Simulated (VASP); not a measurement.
Here is a VASP 6.6.1 calculation.

Contents of INCAR:

```
PREC     = Accurate       # precision mode
ENCUT    = 520            # plane-wave cutoff, eV
EDIFF    = 1E-8           # SCF threshold, eV
ISMEAR   = -1             # smearing method
SIGMA    = 0.02           # smearing width, eV
LREAL    = False          # projectors in reciprocal space
LASPH    = True           # aspherical terms in the spheres
NELM     = 200            # most SCF steps
ALGO     = Normal         # electronic algorithm
ISIF     = 2              # what is computed and relaxed
LWAVE    = False          # write WAVECAR
LCHARG   = False          # write CHGCAR
LMAXMIX  = 4              # l up to which the mixer works
LDAU     = True           # DFT+U
LDAUTYPE = 2            
LDAUL    = 2 -1           # shell
LDAUU    = 3 0            # U, eV
LDAUJ    = 0 0          
LDAUPRINT= 1            
GGA      = PE             # functional
LEFG     = True         
NBANDS   = 63             # bands
GGA_COMPAT= False
```

KPOINTS

```
regular mesh
0
Gamma
  6 6 6
```

File POSCAR:

```
Hf3N4
1.0
    0.0000000000      4.5084941700      4.5084941700
    4.5084941700      0.0000000000      4.5084941700
    4.5084941700      4.5084941700      0.0000000000
Hf N
6 8
Direct
    0.1250000000      0.1250000000      0.6250000000
    0.1250000000      0.1250000000      0.1250000000
    0.7500000000      0.7500000000      0.7500000000
    0.1250000000      0.6250000000      0.1250000000
    0.5000000000      0.5000000000      0.5000000000
    0.6250000000      0.1250000000      0.1250000000
    0.3672131233      0.3672131233      0.8983606300
    0.3672131233      0.8983606300      0.3672131233
    0.8983606300      0.3672131233      0.3672131233
    0.3672131233      0.3672131233      0.3672131233
    0.8827868767      0.8827868767      0.8827868767
    0.3516393700      0.8827868767      0.8827868767
    0.8827868767      0.8827868767      0.3516393700
    0.8827868767      0.3516393700      0.8827868767
```

Potentials or basis: VASP PAW PBE potentials, release 64 (Hf_pv, N).

Launch:

```bash
$ cat potpaw_PBE.64/Hf_pv/POTCAR potpaw_PBE.64/N/POTCAR > POTCAR
$ mpirun -np 1 vasp_std > vasp.out
```

**Question.** Predict the pressure.

**Answer.** 12.5 GPa.

**Question.** What does it give for the band gap on the k mesh?

**Answer.** 1.39 eV, indirect (least direct gap 1.56 eV).

**Question.** What does it give for the largest force?

**Answer.** 0.087 eV/Å.

Electric field gradients, principal values (V/Å²):
```tsv
atom	least	middle	greatest (by size)
1 Hf	35.157	35.159	-70.316
2 Hf	35.158	35.158	-70.317
3 Hf	-0.001	0.001	0.001
4 Hf	35.157	35.159	-70.316
5 Hf	-0.001	0.001	0.001
6 Hf	35.157	35.159	-70.316
7 N	1.323	1.324	-2.647
8 N	1.323	1.324	-2.647
9 N	1.323	1.324	-2.647
10 N	1.323	1.323	-2.646
11 N	1.323	1.323	-2.646
12 N	1.323	1.324	-2.647
13 N	1.323	1.324	-2.647
14 N	1.323	1.324	-2.647
```

Caveat: without QUAD_EFG the Cq values of the log hold for a quadrupole moment of 1 mb, not for the nuclei; spin-orbit coupling is left out, which moves the levels of the heavy elements. A k mesh can miss the band edges.

The VASP run behind this (14 atoms in its input) took 7.2 min (wall time) on one MPI rank of Intel Xeon 8259CL. The host was shared, so the time is rough.
